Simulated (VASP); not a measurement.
# TiH3Br (Pm-3m) in VASP: notebook, part 2 of 2

VASP 6.6.1. Earlier steps stand in the parts before.

## Step 4: Relaxation of cell and atoms, PBE

This run uses another cell than the first one, of 10.62 Å³/atom.

Input file INCAR:

```
ALGO     = Normal         # electronic algorithm
EDIFF    = 1E-7           # SCF threshold, eV
EDIFFG   = -0.01          # ionic threshold
ENCUT    = 500            # plane-wave cutoff, eV
GGA      = PE             # functional
GGA_COMPAT= False        
IBRION   = 2              # ionic algorithm
ISIF     = 3              # what is computed and relaxed
ISMEAR   = 0              # smearing method
LASPH    = True           # aspherical terms in the spheres
LCHARG   = False          # write CHGCAR
LREAL    = False          # projectors in reciprocal space
LWAVE    = False          # write WAVECAR
NELM     = 120            # most SCF steps
NELMIN   = 4            
NSW      = 100            # ionic steps
PREC     = Accurate       # precision mode
SIGMA    = 0.1            # smearing width, eV
```

Input file KPOINTS:

```
k-points
0
Gamma
  10 10 10
```

Input file POSCAR:

```
TiH3Br
1.0
    3.7581438046      0.0000000000      0.0000000000
    0.0000000000      3.7581438046      0.0000000000
    0.0000000000      0.0000000000      3.7581438046
Ti H Br
1 3 1
Direct
    0.0000000000      0.0000000000      0.0000000000
    0.0000000000      0.5000000000      0.0000000000
    0.0000000000      0.0000000000      0.5000000000
    0.5000000000      0.0000000000      0.0000000000
    0.5000000000      0.5000000000      0.5000000000
```

Potentials or basis: VASP PAW PBE potentials, release 64 (Ti_sv, H, Br).

Command:

```sh
$ cat potpaw_PBE.64/Ti_sv/POTCAR potpaw_PBE.64/H/POTCAR potpaw_PBE.64/Br/POTCAR > POTCAR
$ mpirun -np 1 vasp_std > vasp.out
```

OUTCAR:

```text
EDIFF = 1E-7
   EDIFFG = -0.01
   ENCUT = 500
   GGA = PE
   IBRION = 2
   ISIF = 3
   ISMEAR = 0
   LASPH = True
   LREAL = False
   NELM = 120
   NELMIN = 4
   NSW = 100
   PREC = Accurate

 ion  position               nearest neighbor table
   1  0.000  0.000  0.000-   2 1.88   3 1.88   4 1.88   3 1.88   2 1.88   4 1.88
   2  0.000  0.500  0.000-   1 1.88   1 1.88
   3  0.000  0.000  0.500-   1 1.88   1 1.88
   4  0.500  0.000  0.000-   1 1.88   1 1.88
   5  0.500  0.500  0.500-

  LATTYP: Found a simple cubic cell.
 ALAT       =     3.7581438046

  Lattice vectors:

 A1 = (   3.7581438046,   0.0000000000,   0.0000000000)
 A2 = (   0.0000000000,   3.7581438046,   0.0000000000)
 A3 = (   0.0000000000,   0.0000000000,   3.7581438046)

Analysis of symmetry for initial positions (statically):
=====================================================================
 Subroutine PRICEL returns:
 Original cell was already a primitive cell.

 Routine SETGRP: Setting up the symmetry group for a
 simple cubic supercell.

 Subroutine GETGRP returns: Found 48 space group operations
 (whereof 48 operations were pure point group operations)
 out of a pool of 48 trial point group operations.

The static configuration has the point symmetry O_h .

Analysis of symmetry for dynamics (positions and initial velocities):
=====================================================================
 Subroutine PRICEL returns:
 Original cell was already a primitive cell.

 Routine SETGRP: Setting up the symmetry group for a
 simple cubic supercell.

 Subroutine GETGRP returns: Found 48 space group operations
 (whereof 48 operations were pure point group operations)
 out of a pool of 48 trial point group operations.

The dynamic configuration has the point symmetry O_h .

 Subroutine INISYM returns: Found 48 space group operations
 (whereof 48 operations are pure point group operations),
 and found     1 'primitive' translations

----------------------------------------------------------------------------------------

                                     Primitive cell

  volume of cell :      53.0787

  direct lattice vectors                    reciprocal lattice vectors
     3.758143805  0.000000000  0.000000000     0.266088807  0.000000000  0.000000000
     0.000000000  3.758143805  0.000000000     0.000000000  0.266088807  0.000000000
     0.000000000  0.000000000  3.758143805     0.000000000  0.000000000  0.266088807

  length of vectors
     3.758143805  3.758143805  3.758143805     0.266088807  0.266088807  0.266088807

  position of ions in fractional coordinates (direct lattice)
     0.000000000  0.000000000  0.000000000
     0.000000000  0.500000000  0.000000000
     0.000000000  0.000000000  0.500000000
     0.500000000  0.000000000  0.000000000
     0.500000000  0.500000000  0.500000000

  ion indices of the primitive-cell ions
   primitive index   ion index
                 1           1
                 2           2
                 3           3
                 4           4
                 5           5

----------------------------------------------------------------------------------------

[... 56 lines left out ...]
   ions per type =               1   3   1
   NGX,Y,Z   is equivalent  to a cutoff of  12.39, 12.39, 12.39 a.u.
   NGXF,Y,Z  is equivalent  to a cutoff of  24.77, 24.77, 24.77 a.u.
 SYSTEM =  unknown system
   PREC   = accura    normal or accurate (medium, high low for compatibility)
   ISTART =      0    job   : 0-new  1-cont  2-samecut
   ICHARG =      2    charge: 1-file 2-atom 10-const
   ISPIN  =      1    spin polarized calculation?
   LNONCOLLINEAR =      F non collinear calculations
   LSORBIT =      F    spin-orbit coupling
   LASPH  =      T    aspherical Exc in radial PAW
   ENCUT  =  500.0 eV  36.75 Ry    6.06 a.u.   6.85  6.85  6.85*2*pi/ulx,y,z
   NELM   =    120;   NELMIN=  4; NELMDL= -5     # of ELM steps
   EDIFF  = 0.1E-06   stopping-criterion for ELM
   LREAL  =      F    real-space projection
   EDIFFG = -.1E-01   stopping-criterion for IOM
   NSW    =    100    number of steps for IOM
   IBRION =      2    ionic relax: 0-MD 1-quasi-New 2-CG
   NFREE  =      1    steps in history (QN), initial steepest desc. (CG)
   ISIF   =      3    stress and relaxation
   ISYM   =      2    0-nonsym 1-usesym 2-fastsym
   POTIM  = 0.5000    time-step for ionic-motion
   TEBEG  =    0.0;   TEEND  =   0.0 temperature during run
   PSTRESS=    0.0 pullay stress
   NELECT =      22.0000    total number of electrons
   NUPDOWN=      -1.0000    fix difference up-down
   EMIN   =  10.00;   EMAX   =-10.00  energy-range for DOS
   EFERMI =   0.00;   METHOD = LEGACY
   ISMEAR =     0;   SIGMA  =   0.10  broadening in eV -4-tet -1-fermi 0-gaus
   EFERMI_NEDOS =   21; number of points for ismear=-14 and -15
   IALGO  =     38    algorithm
   IMIX   =      4    mixing-type and parameters
     AMIX     =   0.40;   BMIX     =  1.00
     AMIX_MAG =   1.60;   BMIX_MAG =  1.00
  volume/ion in A,a.u.               =      10.62        71.64
  Fermi-wavevector in a.u.,A,eV,Ry     =   1.220606  2.306612 20.271050  1.489880
  Thomas-Fermi vector in A             =   2.355818
   LORBIT       =      0    0 simple, 1 ext, 2 COOP (PROOUT), +10 PAW based schemes
   GGA     = PE    functional components
   LHFCALC =     F    Hartree Fock is set to
   AEXX    =    0.0000 exact exchange contribution
   IVDW    =     0    specifies the selected vdW correction
   LEPSILON=     F    determine dielectric tensor
   LRPA    =     F    only Hartree local field effects (RPA)
 conjugate gradient relaxation of ions
 non-spin polarized calculation
 Gauss-broadening in eV      SIGMA  =   0.10
  energy-cutoff  :      500.00
  volume of cell :       53.08
 maximum number of plane-waves:      1376
 NGX is ok and might be reduce to    28

 number of electron      21.9999987 magnetization

 Free energy of the ion-electron system (eV)
  ---------------------------------------------------
  ext. energy  EPLUGINS =         0.00000000
  ---------------------------------------------------
  free energy    TOTEN  =       -18.83852643 eV

  energy without entropy =      -18.83753755  energy(sigma->0) =      -18.83803199

 E-fermi :   4.4267     XC(G=0): -10.2626

 val. band max:        4.3266584248   @ k =   0.5000   0.5000   0.0000
 cond. band min:       4.5314941405   @ k =   0.4000   0.4000   0.1000
 fundamental gap:      0.2048357157
 Fermi energy:         4.4267333416

 k-point     1 :       0.0000    0.0000    0.0000
  band No.  band energies     occupation
      1     -53.7265      2.00000
      2     -29.9031      2.00000
      3     -29.9031      2.00000
      4     -29.9031      2.00000
      5     -11.2432      2.00000
      6      -0.6653      2.00000
      7       0.1047      2.00000
      8       0.1047      2.00000
      9       1.7210      2.00000
     10       1.7210      2.00000
     11       1.7210      2.00000
     12       5.1058      0.00000
     13       5.1058      0.00000
     14       5.1058      0.00000
[... 401 lines left out ...]
      2     -29.9282      2.00000
      3     -29.9054      2.00000
      4     -29.9053      2.00000
      5     -10.9328      2.00000
      6      -2.2457      2.00000
      7       0.1900      2.00000
      8       0.2200      2.00000
      9       1.6830      2.00000
     10       2.4551      2.00000
     11       3.4313      2.00000
     12       5.0515      0.00000
     13       5.3568      0.00000
     14       5.3721      0.00000
     15       7.5318      0.00000

 [... further k-points ...]

------------------------ aborting loop because EDIFF is reached ----------------------------------------

  FORCE on cell =-STRESS in cart. coord.  units (eV):
  Direction    XX          YY          ZZ          XY          YZ          ZX
  --------------------------------------------------------------------------------------
  -------------------------------------------------------------------------------------
  Total        0.0028981      0.0028981      0.0028981      0.0000000     -0.0000000      0.0000000
  in kB        0.0874776      0.0874776      0.0874776      0.0000000     -0.0000000      0.0000000
  external PRESSURE =       0.0874776 kB  Pullay stress =       0.0000000 kB

 VOLUME and BASIS-vectors are now :
 -----------------------------------------------------------------------------
  energy-cutoff  :      500.00
  volume of cell :       53.08
      direct lattice vectors                 reciprocal lattice vectors
     3.758143805  0.000000000  0.000000000     0.266088807  0.000000000  0.000000000
     0.000000000  3.758143805  0.000000000     0.000000000  0.266088807  0.000000000
     0.000000000  0.000000000  3.758143805     0.000000000  0.000000000  0.266088807

 POSITION                                       TOTAL-FORCE (eV/Angst)
 -----------------------------------------------------------------------------------
      0.00000      0.00000      0.00000         0.000000      0.000000      0.000000
      0.00000      1.87907      0.00000         0.000000      0.000000      0.000000
      0.00000      0.00000      1.87907         0.000000      0.000000      0.000000
      1.87907      0.00000      0.00000         0.000000      0.000000      0.000000
      1.87907      1.87907      1.87907         0.000000      0.000000      0.000000
 -----------------------------------------------------------------------------------
    total drift:                               -0.000000      0.000000     -0.000000

  FREE ENERGIE OF THE ION-ELECTRON SYSTEM (eV)
  ---------------------------------------------------
  free  energy   TOTEN  =       -18.8385264274 eV

  energy  without entropy=      -18.8375375542  energy(sigma->0) =      -18.83803199

 reached required accuracy - stopping structural energy minimisation
```

Wall time 52 s (1 thread of Intel Xeon 8481C, shared host); peak memory 0.19 GiB.

Results:

```yaml
Free_energy: -18.8385 eV
Pressure_after_relaxing: 0.0 GPa
Band_gap_on_the_k_mesh: zero (bands 11 and 12 overlap by 0.09 eV)
```

Final structure:
```cif
data_structure
_symmetry_space_group_name_H-M 'P 1'
_symmetry_Int_Tables_number 1
_cell_length_a 3.7581
_cell_length_b 3.7581
_cell_length_c 3.7581
_cell_angle_alpha 90.000
_cell_angle_beta 90.000
_cell_angle_gamma 90.000
_cell_volume 53.08
loop_
_atom_site_label
_atom_site_type_symbol
_atom_site_fract_x
_atom_site_fract_y
_atom_site_fract_z
_atom_site_occupancy
Ti1 Ti 0.00000 0.00000 0.00000 1
H1 H 0.00000 0.50000 0.00000 1
H2 H 0.00000 0.00000 0.50000 1
H3 H 0.50000 0.00000 0.00000 1
Br1 Br 0.50000 0.50000 0.50000 1
```

Levels at points of the mesh, in eV from the Fermi level:
| k point | band 8 | band 9 | band 10 | band 11 | band 12 | band 13 | band 14 | band 15 |
| --- | --- | --- | --- | --- | --- | --- | --- | --- |
| (0.00, 0.00, 0.00) | -4.32 | -2.71 | -2.71 | -2.71 | 0.68 | 0.68 | 0.68 | 5.46 |
| (0.50, 0.00, 0.00) | -2.73 | -2.73 | -2.63 | -0.48 | 0.75 | 1.11 | 1.11 | 1.84 |
| (0.50, 0.50, 0.00) | -4.92 | -2.03 | -0.10 | 0.20 | 0.20 | 0.37 | 0.37 | 0.60 |
| (0.50, 0.50, 0.50) | -4.53 | -2.91 | -2.91 | -2.91 | 0.62 | 0.62 | 1.31 | 1.31 |

Caveat: the relaxation stopped at its first step, so nothing moved.

## Step 5: Overview

```csv
task,spin,cell,k mesh,gap on the mesh (eV),pressure (GPa),moment (μB)
relaxation of cell and atoms,collinear,"relaxed from a = 3.874 Å, 5 atoms",4 × 4 × 4,none,-0.1,0.00
single point,collinear,"a = 3.874 Å, 5 atoms",4 × 4 × 4,none,-5.4,0.05
relaxation of cell and atoms,off,"relaxed from a = 3.758 Å, 5 atoms",10 × 10 × 10,none,0.0,-
```

Alike in all rows: level PBE; potentials or basis VASP PAW PBE potentials, release 64 (Ti_sv, H, Br); cutoff (eV) 500; smearing gaussian 0.1 eV.

Caveats: some runs use coarse meshes; the relaxation stopped at its first step, so nothing moved (at least some runs).

Total energies depend on the potentials used, so only differences within one code and one set of settings carry meaning.

The gap in the log of VASP goes by the Fermi energy; the results here count the filled bands.